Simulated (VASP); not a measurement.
## Hf2Si: single point with r2SCAN

Crystal: Hf2Si.

```
Hf Si
1.0
    -3.25584    3.26711    2.58180
     3.26967   -3.30366    2.64569
     3.22887    3.27669   -2.62815
Hf Si
4 2
Direct
  0.83758 0.64776 0.50120
  0.34445 0.83546 0.18105
  0.16116 0.34470 0.49634
  0.64501 0.15856 0.80486
  0.76100 0.76283 0.01355
  0.25702 0.25213 0.99144
```

This cell differs from its parent crystal: atoms moved at random and the cell strained at random.

```json
{"Program": "VASP 6.6.1", "Task": "single point", "Functional": "r2SCAN", "Potentials or basis": "VASP PAW PBE potentials, release 64 (Hf_pv, Si)", "Cutoff": "520 eV", "k mesh": "8 × 8 × 6", "Occupations": "gaussian, width 0.1 eV", "Spin": "no spin polarisation"}
```

The pressure is -0.1 GPa. The largest force is 1.106 eV/Å. The band gap on the k mesh is zero (bands 24 and 25 overlap by 0.74 eV).

Forces in eV/Å, atoms in the order of the input:
```
Hf  -0.029 -0.078  0.335
Hf   0.466 -0.451  0.057
Hf   0.287  0.064  0.016
Hf  -0.552  0.938  0.195
Si  -0.643 -0.417 -0.032
Si   0.471 -0.056 -0.570
```

Stress tensor (GPa, compression positive):
```
 3.11  0.85 -1.15
 0.85 -0.79  2.26
-1.15  2.26 -2.56
```

Levels at points of the mesh, in eV from the Fermi level:
```csv
k point,band 20,band 21,band 22,band 23,band 24,band 25,band 26,band 27,band 28,band 29
"(0.00, 0.00, 0.00)",-1.64,-1.43,-1.33,-1.24,-0.92,1.97,2.23,2.41,2.71,2.74
"(0.50, 0.00, 0.00)",-1.11,-0.95,-0.84,-0.64,-0.59,0.11,0.24,2.13,2.27,3.42
"(0.00, 0.50, 0.00)",-1.08,-0.84,-0.79,-0.55,-0.51,0.13,0.24,1.96,2.17,3.37
"(0.50, 0.50, 0.00)",-2.18,-1.51,-1.24,-0.89,-0.46,1.22,1.68,1.80,2.23,3.20
"(0.00, 0.00, 0.50)",-2.18,-1.57,-1.25,-0.88,-0.47,1.32,1.52,1.78,2.33,3.15
"(0.50, 0.00, 0.50)",-1.10,-0.87,-0.84,-0.57,-0.47,-0.04,0.16,2.22,2.24,3.39
"(0.00, 0.50, 0.50)",-1.21,-0.84,-0.75,-0.67,-0.54,0.27,0.37,1.87,1.98,3.38
"(0.50, 0.50, 0.50)",-2.12,-0.88,-0.52,0.11,0.29,0.38,0.57,1.47,1.54,1.86
```

Run time: 55 min on 1 thread of Oxide Virtual Turin-like Processor, with other jobs on the host, peak memory 0.63 GiB.

Caveat: the cell differs from its parent crystal (atoms moved at random and the cell strained at random); the PAW data sets were made with another functional, which shifts forces and pressure a little; spin-orbit coupling is left out, which moves the levels of the heavy elements.
